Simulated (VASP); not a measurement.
Runs of VASP 6.6.1 on YIn. The structure is that of space group Pm-3m (No. 221), or close to it. The cells are those of the table. 

```tsv
cell	gap on the mesh (eV)	pressure (GPa)
a = 3.732 Å, 2 atoms	none	-3.3
a = 3.835 Å, 2 atoms	none	-7.0
a = 3.784 Å, 2 atoms	none	-5.3
a = 3.759 Å, 2 atoms	none	-4.3
a = 3.810 Å, 2 atoms	none	(b)
a = 3.860 Å, 2 atoms	none	(a)
```

Alike in all rows: task single point; level LDA; potentials or basis VASP PAW LDA potentials, release 64 (Y_sv, In_d); no spin polarisation; k mesh 8 × 8 × 8; cutoff (eV) 500; smearing gaussian 0.05 eV.

Task: Estimate the missing entries.

Result: (a) -7.7; (b) -6.2.

Caveats: the cell stands under tension; spin-orbit coupling is left out, which moves the levels of the heavy elements.

A k mesh can miss the band edges, and the runs leave out spin-orbit coupling on In, Y.

A gap of «none» marks levels without a gap at the run's occupations.

Run times: 6 timed runs behind this (LDA single point; inputs of 2 atoms) took 20 to 29 s of wall time each (median 24 s), on one MPI rank of AMD EPYC (Zen 3) or Intel Xeon 8481C. Launch command: `mpirun -np 1 vasp_std > vasp.out`. The hosts were shared with other jobs.
